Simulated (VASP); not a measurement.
Wanted: the native input for a VASP 6.6.1 run.

```yaml
Task: relaxation of cell and atoms
Functional: PBE
Potentials_or_basis: VASP PAW PBE potentials, release 64 (In_d, Ga_d, Pd, Se)
Cutoff: 500 eV
k_mesh: 3 × 3 × 2
Occupations: gaussian, width 0.15 eV
Spin: no spin polarisation
Dipole_correction: no
Further_INCAR_settings: ALGO = Normal; EDIFF = 1e-07; IBRION = 2; EDIFFG = -0.08; NSW = 36; ISIF = 3
```

The structure of InGaPdSe2 lies in POSCAR:

```
InGaPdSe2
1.0
    3.5706001600      0.0000000000      0.0000000000
    0.0000000000      3.5706001600      0.0000000000
    0.0000000000      0.0000000000      8.8423776800
In Ga Pd Se
1 1 1 2
Direct
    0.0000000000      0.0000000000      0.0000000000
    0.5000000000      0.5000000000      0.0000000000
    0.5000000000      0.5000000000      0.5000000000
    0.0000000000      0.0000000000      0.6570724200
    0.0000000000      0.0000000000      0.3429275800
```

The cell was generated, and may not be a known phase.

The input as run:

INCAR

```
SYSTEM = InGaPdSe2
ALGO = Normal
EDIFF = 1E-7
EDIFFG = -0.08
ENCUT = 500
GGA = PE
GGA_COMPAT = .False.
IBRION = 2
ISIF = 3
ISMEAR = 0
LASPH = .True.
LCHARG = .False.
LREAL = .False.
LWAVE = .False.
NELM = 120
NELMIN = 4
NSW = 36
PREC = Accurate
SIGMA = 0.15
```

KPOINTS

```
k-points
0
Gamma
  3 3 2
  0 0 0
```

Potentials or basis: VASP PAW PBE potentials, release 64 (In_d, Ga_d, Pd, Se).

Launch:

```console
$ cat potpaw_PBE.64/In_d/POTCAR potpaw_PBE.64/Ga_d/POTCAR potpaw_PBE.64/Pd/POTCAR potpaw_PBE.64/Se/POTCAR > POTCAR
$ mpirun -np 1 vasp_std > vasp.out
```

Results of the run:

- Relaxed volume: 23.45 Å³/atom
- Relaxed cell: a = 3.767 Å, b = 3.767 Å, c = 8.265 Å, α = 90.00°, β = 90.00°, γ = 90.00°
- Space group after relaxing (to 0.1 Å): P4/mmm (No. 123)
- Energy gained by relaxing: 67.3 meV/atom
- Ionic steps: 8
- Pressure after relaxing: -0.1 GPa
- Band gap on the k mesh: zero (bands 24 and 25 overlap by 1.04 eV)

Caveat: the k points lie up to 0.56 Å⁻¹ apart in the final cell, too coarse for converged energies and pressures of a metal; spin-orbit coupling is left out, which moves the levels of the heavy elements.

Run time: 3 min on 1 thread of Intel(R) Xeon(R) Processor (Emerald Rapids) (shared host), peak memory 0.24 GiB.
